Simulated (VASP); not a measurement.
# InP in VASP: further runs

InP is run at these levels: PBE; tasks: single point.

Program: VASP 6.6.1. These are calculated values, not measurements. Logs are shortened: lines on timing, memory, paths and dates and some standing lists are left out, and cuts for length are marked.

### Step 1. The cell of the first run

The cell holds a slab with vacuum, 2 atoms: a = 4.226 Å, b = 4.226 Å, c = 28.000 Å, α = 90.00°, β = 90.00°, γ = 120.00°.

### Step 2. Single point, PBE

Contents of INCAR:

```
SYSTEM = InP
ALGO = Normal
DIPOL = 0.5 0.5 0.500
EDIFF = 1E-6
ENCUT = 400
GGA = PE
GGA_COMPAT = .False.
IDIPOL = 3
ISIF = 2
ISMEAR = 0
LASPH = .True.
LCHARG = .False.
LDIPOL = .True.
LREAL = .False.
LWAVE = .False.
NBANDS = 16
NELM = 120
NELMDL = -8
PREC = Accurate
SIGMA = 0.02
```

Contents of KPOINTS:

```
k-points
0
Gamma
  9 9 1
  0 0 0
```

Contents of POSCAR:

```
InP
1.0
    4.2256701244      0.0000000000      0.0000000000
   -2.1128350622      3.6595376757      0.0000000000
    0.0000000000      0.0000000000     28.0000000000
In P
1 1
Direct
    0.3333333333      0.6666666667      0.5088928571
    0.6666666667      0.3333333333      0.4911071429
```

Potentials or basis: VASP PAW PBE potentials, release 64 (In_d, P).

Run with:

```bash
$ cat potpaw_PBE.64/In_d/POTCAR potpaw_PBE.64/P/POTCAR > POTCAR
$ mpirun -np 1 vasp_std > vasp.out
```

OUTCAR:

```text
SYSTEM = InP
   EDIFF = 1E-6
   ENCUT = 400
   GGA = PE
   ISIF = 2
   ISMEAR = 0
   LASPH = .True.
   LREAL = .False.
   NELM = 120
   NELMDL = -8
   PREC = Accurate

 ion  position               nearest neighbor table
   1  0.333  0.667  0.509-   2 2.49   2 2.49   2 2.49
   2  0.667  0.333  0.491-   1 2.49   1 2.49   1 2.49

  LATTYP: Found a hexagonal cell.
 ALAT       =     4.2256701244
 C/A-ratio  =     6.6261679629

  Lattice vectors:

 A1 = (   4.2256701244,   0.0000000000,   0.0000000000)
 A2 = (  -2.1128350622,   3.6595376757,   0.0000000000)
 A3 = (   0.0000000000,   0.0000000000,  28.0000000000)

Analysis of symmetry for initial positions (statically):
=====================================================================
 Subroutine PRICEL returns:
 Original cell was already a primitive cell.

 Routine SETGRP: Setting up the symmetry group for a
 hexagonal supercell.

 Subroutine GETGRP returns: Found  6 space group operations
 (whereof  6 operations were pure point group operations)
 out of a pool of 24 trial point group operations.

The static configuration has the point symmetry C_3v.

Analysis of symmetry for dynamics (positions and initial velocities):
=====================================================================
 Subroutine PRICEL returns:
 Original cell was already a primitive cell.

 Routine SETGRP: Setting up the symmetry group for a
 hexagonal supercell.

 Subroutine GETGRP returns: Found  6 space group operations
 (whereof  6 operations were pure point group operations)
 out of a pool of 24 trial point group operations.

The dynamic configuration has the point symmetry C_3v.

 Subroutine INISYM returns: Found  6 space group operations
 (whereof  6 operations are pure point group operations),
 and found     1 'primitive' translations

----------------------------------------------------------------------------------------

                                     Primitive cell

  volume of cell :     432.9920

  direct lattice vectors                    reciprocal lattice vectors
     4.225670124  0.000000000  0.000000000     0.236648856  0.136629281  0.000000000
    -2.112835062  3.659537676  0.000000000     0.000000000  0.273258561  0.000000000
     0.000000000  0.000000000 28.000000000     0.000000000  0.000000000  0.035714286

  length of vectors
     4.225670124  4.225670124 28.000000000     0.273258561  0.273258561  0.035714286

[... 72 lines left out ...]
   NFREE  =      0    steps in history (QN), initial steepest desc. (CG)
   ISIF   =      2    stress and relaxation
   ISYM   =      2    0-nonsym 1-usesym 2-fastsym
   POTIM  = 0.5000    time-step for ionic-motion
   TEBEG  =    0.0;   TEEND  =   0.0 temperature during run
   PSTRESS=    0.0 pullay stress
   NELECT =      18.0000    total number of electrons
   NUPDOWN=      -1.0000    fix difference up-down
   EMIN   =  10.00;   EMAX   =-10.00  energy-range for DOS
   EFERMI =   0.00;   METHOD = LEGACY
   ISMEAR =     0;   SIGMA  =   0.02  broadening in eV -4-tet -1-fermi 0-gaus
   EFERMI_NEDOS =   21; number of points for ismear=-14 and -15
   IALGO  =     38    algorithm
   IMIX   =      4    mixing-type and parameters
     AMIX     =   0.40;   BMIX     =  1.00
     AMIX_MAG =   1.60;   BMIX_MAG =  1.00
  volume/ion in A,a.u.               =     216.50      1460.99
  Fermi-wavevector in a.u.,A,eV,Ry     =   0.567117  1.071695  4.375923  0.321621
  Thomas-Fermi vector in A             =   1.605795
   LORBIT       =      0    0 simple, 1 ext, 2 COOP (PROOUT), +10 PAW based schemes
   GGA     = PE    functional components
   LHFCALC =     F    Hartree Fock is set to
   AEXX    =    0.0000 exact exchange contribution
   IVDW    =     0    specifies the selected vdW correction
   LEPSILON=     F    determine dielectric tensor
   LRPA    =     F    only Hartree local field effects (RPA)
 non-spin polarized calculation
 Gauss-broadening in eV      SIGMA  =   0.02
  energy-cutoff  :      400.00
  volume of cell :      432.99
 maximum number of plane-waves:      7902
 NGX is ok and might be reduce to    28
   NGX = 13   NGY = 13   NGZ = 91

 dipolmoment           0.000000      0.000000      0.000002 electrons x Angstroem

 number of electron      18.0000009 magnetization

 dipolmoment           0.000000      0.000000     -0.085265 electrons x Angstroem

 Free energy of the ion-electron system (eV)
  ---------------------------------------------------
  ext. energy  EPLUGINS =         0.00000000
  ---------------------------------------------------
  free energy    TOTEN  =        -7.54409632 eV

  energy without entropy =       -7.54409632  energy(sigma->0) =       -7.54409632

 E-fermi :  -3.8668     XC(G=0):  -1.5567

 val. band max:       -3.9961209716   @ k =   0.3333   0.3333   0.0000
 cond. band min:      -2.9469408893   @ k =   0.0000   0.0000   0.0000
 fundamental gap:      1.0491800823
 Fermi energy:        -3.8667722449

 k-point     1 :       0.0000    0.0000    0.0000
  band No.  band energies     occupation
      1     -18.0874      2.00000
      2     -17.9477      2.00000
      3     -17.9477      2.00000
      4     -17.8558      2.00000
      5     -17.8558      2.00000
      6     -14.0378      2.00000
[... 205 lines left out ...]
      3     -17.9229      2.00000
      4     -17.8671      2.00000
      5     -17.8293      2.00000
      6     -12.5359      2.00000
[... 8 lines left out ...]
     15       3.7722      0.00000
     16       3.8877      0.00000

------------------------ aborting loop because EDIFF is reached ----------------------------------------

 vacuum level on the upper side and lower side of the slab       (xc-potential included)        -0.494         0.482

  FORCE on cell =-STRESS in cart. coord.  units (eV):
  Direction    XX          YY          ZZ          XY          YZ          ZX
  --------------------------------------------------------------------------------------
  -------------------------------------------------------------------------------------
  Total       -0.1147694     -0.1147694     -0.0252510      0.0000000      0.0000000      0.0000000
  in kB       -0.4246750     -0.4246750     -0.0934350      0.0000000      0.0000000      0.0000000
  external PRESSURE =      -0.3142617 kB  Pullay stress =       0.0000000 kB

 VOLUME and BASIS-vectors are now :
 -----------------------------------------------------------------------------
  energy-cutoff  :      400.00
  volume of cell :      432.99
      direct lattice vectors                 reciprocal lattice vectors
     4.225670124  0.000000000  0.000000000     0.236648856  0.136629281  0.000000000
    -2.112835062  3.659537676  0.000000000     0.000000000  0.273258561  0.000000000
     0.000000000  0.000000000 28.000000000     0.000000000  0.000000000  0.035714286

 POSITION                                       TOTAL-FORCE (eV/Angst)
 -----------------------------------------------------------------------------------
     -0.00000      2.43969     14.24900         0.000000      0.000000     -0.016549
      2.11284      1.21985     13.75100        -0.000000     -0.000000      0.016549
 -----------------------------------------------------------------------------------
    total drift:                                0.000002     -0.000002      0.000980

  FREE ENERGIE OF THE ION-ELECTRON SYSTEM (eV)
  ---------------------------------------------------
  free  energy   TOTEN  =        -7.5440963232 eV

  energy  without entropy=       -7.5440963232  energy(sigma->0) =       -7.54409632

 vacuum level on the upper side and lower side of the slab         0.655         1.652
```

Wall time 1.8 min (1 thread of Intel Xeon (Emerald Rapids), shared host); peak memory 0.41 GiB.

Results:

```
Free energy            : -7.5441 eV
Largest force          : 0.017 eV/Å
Band gap on the k mesh : 1.05 eV (least direct gap 1.25 eV)
```

Forces in eV/Å, atoms in the order of the input:
```
In   0.000  0.000 -0.017
P    0.000  0.000  0.017
```

Caveat: spin-orbit coupling is left out, which moves the levels of the heavy elements.

### Step 3. Single point, PBE

Contents of INCAR:

```
  PREC = Accurate
  ENCUT = 400
  EDIFF = 1E-6
  ISMEAR = 0
  SIGMA = 0.1
  LREAL = F
  LASPH = T
  NELM = 120
  ALGO = Normal
  ISIF = 2
  LWAVE = F
  LCHARG = F
  LDIPOL = T
  IDIPOL = 3
  DIPOL = 0.5 0.5 0.500
  GGA = PE
  NBANDS = 16
  GGA_COMPAT = F
  NELMDL = -8
```

Contents of KPOINTS:

```
Automatic mesh
0
Gamma
  6 6 1
```

POSCAR is that of step 2.

Potentials or basis: VASP PAW PBE potentials, release 64 (In_d, P).

Run with:

```bash
$ cat potpaw_PBE.64/In_d/POTCAR potpaw_PBE.64/P/POTCAR > POTCAR
$ mpirun -np 1 vasp_std > vasp.out
```

OUTCAR:

```text
PREC = Accurate
   ENCUT = 400
   EDIFF = 1E-6
   ISMEAR = 0
   LREAL = F
   LASPH = T
   NELM = 120
   ISIF = 2
   GGA = PE
   NELMDL = -8

 ion  position               nearest neighbor table
   1  0.333  0.667  0.509-   2 2.49   2 2.49   2 2.49
   2  0.667  0.333  0.491-   1 2.49   1 2.49   1 2.49

  LATTYP: Found a hexagonal cell.
 ALAT       =     4.2256701244
 C/A-ratio  =     6.6261679629

  Lattice vectors:

 A1 = (   4.2256701244,   0.0000000000,   0.0000000000)
 A2 = (  -2.1128350622,   3.6595376757,   0.0000000000)
[... 308 lines left out ...]
  Direction    XX          YY          ZZ          XY          YZ          ZX
  --------------------------------------------------------------------------------------
  -------------------------------------------------------------------------------------
  Total       -0.1227513     -0.1227513     -0.0215931      0.0000000      0.0000000      0.0000000
  in kB       -0.4542101     -0.4542101     -0.0798999      0.0000000      0.0000000      0.0000000
  external PRESSURE =      -0.3294400 kB  Pullay stress =       0.0000000 kB

 VOLUME and BASIS-vectors are now :
 -----------------------------------------------------------------------------
  energy-cutoff  :      400.00
  volume of cell :      432.99
      direct lattice vectors                 reciprocal lattice vectors
     4.225670124  0.000000000  0.000000000     0.236648856  0.136629281  0.000000000
    -2.112835062  3.659537676  0.000000000     0.000000000  0.273258561  0.000000000
     0.000000000  0.000000000 28.000000000     0.000000000  0.000000000  0.035714286

 POSITION                                       TOTAL-FORCE (eV/Angst)
 -----------------------------------------------------------------------------------
     -0.00000      2.43969     14.24900         0.000000     -0.000000     -0.008658
      2.11284      1.21985     13.75100        -0.000000      0.000000      0.008658
 -----------------------------------------------------------------------------------
    total drift:                                0.000002     -0.000002      0.000991

  FREE ENERGIE OF THE ION-ELECTRON SYSTEM (eV)
  ---------------------------------------------------
  free  energy   TOTEN  =        -7.5354461491 eV

  energy  without entropy=       -7.5354461490  energy(sigma->0) =       -7.53544615

 vacuum level on the upper side and lower side of the slab         0.657         1.649
```

stdout:

```text
POSCAR found type information on POSCAR InP
 POSCAR found :  2 types and       2 ions
 scaLAPACK will be used
 LDA part: xc-table for (Slater+PW92), standard interpolation
 POSCAR, INCAR and KPOINTS ok, starting setup
 FFT: planning ... GRIDC
 FFT: planning ... GRID_SOFT
 FFT: planning ... GRID
 WAVECAR not read
 entering main loop
```

Run time: 63 s. Hardware: 1 thread of Intel Xeon 8481C, shared host; peak memory 0.38 GiB.

Results:

```
Free energy            : -7.5354 eV
Largest force          : 0.009 eV/Å
Band gap on the k mesh : 1.05 eV (least direct gap 1.24 eV)
```

Forces on the atoms (eV/Å):
```
In   0.000  0.000 -0.009
P    0.000  0.000  0.009
```

Caveat: spin-orbit coupling is left out, which moves the levels of the heavy elements.

### Step 4. Single point, PBE

Contents of INCAR:

```
SYSTEM = InP
ALGO = Normal
DIPOL = 0.5 0.5 0.500
EDIFF = 1E-6
ENCUT = 400
GGA = PE
GGA_COMPAT = .False.
IDIPOL = 3
ISIF = 2
ISMEAR = 0
LASPH = .True.
LCHARG = .False.
LDIPOL = .True.
LREAL = .False.
LWAVE = .False.
NBANDS = 16
NELM = 120
NELMDL = -8
PREC = Accurate
SIGMA = 0.02
```

Contents of KPOINTS:

```
k-points
0
Gamma
  9 9 1
  0 0 0
```

Contents of POSCAR:

```
InP
1.0
    4.2224375889      0.0000000000      0.0000000000
   -2.1112187945      3.6567382179      0.0000000000
    0.0000000000      0.0000000000     28.0000000000
In P
1 1
Direct
    0.3333333333      0.6666666667      0.5087681043
    0.6666666667      0.3333333333      0.4912318957
```

Potentials or basis: VASP PAW PBE potentials, release 64 (In_d, P).

Run with:

```bash
$ cat potpaw_PBE.64/In_d/POTCAR potpaw_PBE.64/P/POTCAR > POTCAR
$ mpirun -np 1 vasp_std > vasp.out
```

OUTCAR:

```text
SYSTEM = InP
   EDIFF = 1E-6
   ENCUT = 400
   GGA = PE
   ISIF = 2
   ISMEAR = 0
   LASPH = .True.
   LREAL = .False.
   NELM = 120
   NELMDL = -8
   PREC = Accurate

 ion  position               nearest neighbor table
   1  0.333  0.667  0.509-   2 2.49   2 2.49   2 2.49
   2  0.667  0.333  0.491-   1 2.49   1 2.49   1 2.49

  LATTYP: Found a hexagonal cell.
 ALAT       =     4.2224375889
 C/A-ratio  =     6.6312407017

  Lattice vectors:

[... 407 lines left out ...]
 vacuum level on the upper side and lower side of the slab       (xc-potential included)        -0.489         0.477

  FORCE on cell =-STRESS in cart. coord.  units (eV):
  Direction    XX          YY          ZZ          XY          YZ          ZX
  --------------------------------------------------------------------------------------
  -------------------------------------------------------------------------------------
  Total       -0.0412960     -0.0412960     -0.0176883      0.0000000      0.0000000      0.0000000
  in kB       -0.1530393     -0.1530393     -0.0655515      0.0000000      0.0000000      0.0000000
  external PRESSURE =      -0.1238767 kB  Pullay stress =       0.0000000 kB

 VOLUME and BASIS-vectors are now :
 -----------------------------------------------------------------------------
  energy-cutoff  :      400.00
  volume of cell :      432.33
      direct lattice vectors                 reciprocal lattice vectors
     4.222437589  0.000000000  0.000000000     0.236830025  0.136733879  0.000000000
    -2.111218795  3.656738218  0.000000000     0.000000000  0.273467757  0.000000000
     0.000000000  0.000000000 28.000000000     0.000000000  0.000000000  0.035714286

 POSITION                                       TOTAL-FORCE (eV/Angst)
 -----------------------------------------------------------------------------------
     -0.00000      2.43783     14.24551         0.000000     -0.000000     -0.001355
      2.11122      1.21891     13.75449        -0.000000      0.000000      0.001355
 -----------------------------------------------------------------------------------
    total drift:                                0.000002     -0.000002      0.001423

  FREE ENERGIE OF THE ION-ELECTRON SYSTEM (eV)
  ---------------------------------------------------
  free  energy   TOTEN  =        -7.5442484647 eV

  energy  without entropy=       -7.5442484647  energy(sigma->0) =       -7.54424846

 vacuum level on the upper side and lower side of the slab         0.662         1.649
```

stdout:

```text
POSCAR found type information on POSCAR InP
 POSCAR found :  2 types and       2 ions
 scaLAPACK will be used
 LDA part: xc-table for (Slater+PW92), standard interpolation
 POSCAR, INCAR and KPOINTS ok, starting setup
 FFT: planning ... GRIDC
 FFT: planning ... GRID_SOFT
 FFT: planning ... GRID
 WAVECAR not read
 entering main loop
```

It took 1.9 min on 1 thread of Intel Xeon 8481C, shared host; peak memory 0.4 GiB.

Results:

| Item | Value |
| --- | --- |
| Free energy | -7.5442 eV |
| Band gap on the k mesh | 1.05 eV (least direct gap 1.25 eV) |

Levels at points of the mesh, in eV from the valence-band top:
| k point | band 7 | band 8 | band 9 | band 10 | band 11 | band 12 |
| --- | --- | --- | --- | --- | --- | --- |
| (0.00, 0.00, 0.00) | -1.95 | -0.20 | -0.20 | 1.05 | 3.55 | 4.79 |

Caveat: spin-orbit coupling is left out, which moves the levels of the heavy elements.

### Step 5. The runs side by side

| cell | k mesh | smearing | gap on the mesh (eV) | largest force (eV/Å) |
| --- | --- | --- | --- | --- |
| a = 4.226, b = 4.226, c = 28.000 Å, angles 90.0, 90.0, 120.0°, 2 atoms, atomic positions A | 9 × 9 × 1 | gaussian 0.02 eV | 1.05 | 0.02 |
| a = 4.226, b = 4.226, c = 28.000 Å, angles 90.0, 90.0, 120.0°, 2 atoms, atomic positions A | 6 × 6 × 1 | gaussian 0.1 eV | 1.05 | 0.01 |
| a = 4.222, b = 4.222, c = 28.000 Å, angles 90.0, 90.0, 120.0°, 2 atoms, atomic positions B | 9 × 9 × 1 | gaussian 0.02 eV | 1.05 | - |

Alike in all rows: task single point; level PBE; potentials or basis VASP PAW PBE potentials, release 64 (In_d, P); no spin polarisation; cutoff (eV) 400.

Caveats: spin-orbit coupling is left out, which moves the levels of the heavy elements.

Absolute energies hang on the potentials; compare differences alone.
